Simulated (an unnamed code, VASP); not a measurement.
# One calculation of ZrS, two programs

INCAR

```
ALGO = Normal ; EDIFF = 1E-6
ENCUT = 520 ; GGA = PS
ISIF = 2 ; ISMEAR = 0
LASPH = True ; LCHARG = False
LREAL = False ; LWAVE = False
NBANDS = 16 ; NELM = 100
PREC = Accurate ; SIGMA = 0.15
```

File KPOINTS:

```
k-points
0
Gamma
  20 20 20
```

The input POSCAR:

```
ZrS
1.0
    0.0000000000      2.5830753500      2.5830753500
    2.5830753500      0.0000000000      2.5830753500
    2.5830753500      2.5830753500      0.0000000000
Zr S
1 1
Direct
   -0.0615928706      0.0615928706      0.0000000000
    0.5000000000      0.5000000000      0.5000000000
```

Input for the unnamed code:

```yaml
crystal:
  lattice:
    - [0.0, 2.58307535, 2.58307535]
    - [2.58307535, 0.0, 2.58307535]
    - [2.58307535, 2.58307535, 0.0]
  atoms:
    - { symbol: Zr, position: [-0.0615928706, 0.0615928706, 0.0] }
    - { symbol: S, position: [0.5, 0.5, 0.5] }
basis:
  ecutwfc: 420
kpoints:
  mp_grid: { grid: [20, 20, 20] }
hamiltonian:
  xc: pbesol
scf:
  occupations: { method: gaussian, width: 0.15 }
output:
  forces: true
  stress: true
  eigenvalues: true
```

Change from the starting cell: all Zr atoms moved +0.225 Å, as atom 1 along Cartesian [1 -1 0].

Alike in both runs: task single point; functional PBEsol; k mesh 20 × 20 × 20; occupations gaussian, width 0.15 eV; no spin polarisation.

|  | VASP | unnamed code |
| --- | --- | --- |
| version | VASP 6.6.1 | unnamed code |
| potentials or method | VASP PAW PBE potentials, release 64 (Zr_sv, S), cutoff 520 eV | scalar-relativistic, plane waves, PAW |
| valence electrons in the cell | 18 | 18 |

The unnamed code gave:

* gap on the k mesh at the Fermi level (eV): none
* pressure (GPa): 3.5
* traceless stress, the component that is largest in VASP (GPa): -4.38
* rms of the force components (eV/Å): 0.909

Task: Which values does VASP return?

Result: gap on the k mesh at the Fermi level (eV): none; pressure (GPa): 3.7; traceless stress, the component that is largest in VASP (GPa): -4.41; rms of the force components (eV/Å): 0.918.

VASP's potentials were made for PBE, not for PBEsol. Atom by atom the forces differ by 0.009 eV/Å (rms over components). A gap of «none» marks a metal or a gap that the smearing closes.

How long it took:

|  | unnamed code | VASP |
| --- | --- | --- |
| wall time | 30 s | not given |
| run on | 1 thread | 1 core |
| processor | Intel Xeon 6975P-C (Granite Rapids) | Intel Xeon Platinum 8488C (Sapphire Rapids) |
| launch command | `dft run input.yaml --threads 1 --pin off --max-ram 2560MiB --backend cpu --events-out ev --progress --plain --runs-dir out` | `mpirun -np 1 vasp_std > vasp.out` |

Each time is that of a single run on a shared host, so it is rough. A time includes anything else that the run computed. The unnamed code was a development build. These times show the scale of the cost.
